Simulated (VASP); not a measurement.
TiC3:

```
Ti C
1.0
     4.77220    0.00000    0.00000
    -2.38610    4.13284    0.00000
     0.00000    0.00000    3.83042
Ti C
2 6
Cartesian
  0.0000 2.7552 0.9576
  2.3861 1.3776 2.8728
  2.3861 2.7525 0.9576
  -1.1907 3.4427 2.8728
  1.1954 0.6902 0.9576
  0.0000 1.3804 2.8728
  3.5768 0.6902 0.9576
  1.1907 3.4427 2.8728
```

| Quantity | Value |
| --- | --- |
| Program | VASP 6.6.1 |
| Task | relaxation of cell and atoms |
| Functional | PBE |
| Potentials or basis | VASP PAW PBE potentials, release 64 (Ti_sv, C) |
| Cutoff | 600 eV |
| k mesh | 6 × 6 × 4 |
| Occupations | gaussian, width 0.1 eV |
| Spin | no spin polarisation |

At the start: pressure -21.7 GPa; volume 9.44 Å³/atom.

Task: How do energy, volume and symmetry change on relaxing?

Result: Over 26 steps the energy falls by 1148.7 meV/atom and the volume is 9.92 Å³/atom (+5.0 %); space group P6_3/mmc (No. 194, to 0.1 Å) before and after.

The path:
```
step  energy change (eV)  largest force (eV/Å)  pressure (GPa)  volume (Å³)
   1              0.0000                0.5822          -21.66        75.55
   2             -1.4743                1.7107           13.81        62.25
   3             -1.4971                1.6118            8.85        63.39
   4             -2.7384                2.9534           11.09        62.63
   5             -5.4011                3.0706           85.94        59.16
   6             -4.3804                3.8910           19.77        61.62
   7             -5.8361                3.3939           38.74        60.48
   8             -6.1270                1.5971           57.06        59.84
   9             -6.3846                0.6212           60.67        60.40
  10             -6.4658                1.7768           67.13        61.16
  11             -6.4889                0.7985           64.60        60.89
  12             -6.8862                0.8544           58.05        62.00
  13             -7.8455                1.0260           40.87        65.41
  14             -8.8725                1.3678           15.78        72.59
  15             -8.4165                2.0328           -9.76        88.50
  16             -9.0009                1.7945            3.01        78.62
  17             -9.0097                1.7632            4.75        77.68
  18             -9.0997                0.7015            1.33        77.96
  19             -9.1211                0.0731           -1.22        78.19
  20             -9.1415                0.0701           -0.60        78.12
  21             -9.1751                0.0600            1.46        77.90
  22             -9.1771                0.0575            2.14        77.82
  23             -9.1820                0.0780            1.54        78.19
  24             -9.1884                0.1386           -0.27        79.29
  25             -9.1887                0.1159            0.47        79.38
  26             -9.1892                0.0007            0.12        79.34
```

Final structure:
```
CELL_PARAMETERS angstrom
4.23862 0.00000 0.00000
-2.11931 3.67075 0.00000
0.00000 0.00000 5.09944
ATOMIC_POSITIONS crystal
Ti 0.33333 0.66667 0.25000
Ti 0.66667 0.33333 0.75000
C 0.88655 0.77311 0.25000
C 0.11345 0.88655 0.75000
C 0.22689 0.11345 0.25000
C 0.11345 0.22689 0.75000
C 0.88655 0.11345 0.25000
C 0.77311 0.88655 0.75000
```

Caveat: the k points lie up to 0.31 Å⁻¹ apart in the final cell, too coarse for converged energies and pressures of a metal; a cell axis changed by over 15 % at a fixed basis, so the end point is rough.

Cost: the PBE cell relaxation behind this (8 atoms in its input) took 20 min (wall time) on one MPI rank of Intel Xeon Platinum 8259CL (Skylake/Cascade Lake). Command: `mpirun -np 1 vasp_std > vasp.out`. The host was shared with other jobs, which can slow a run.
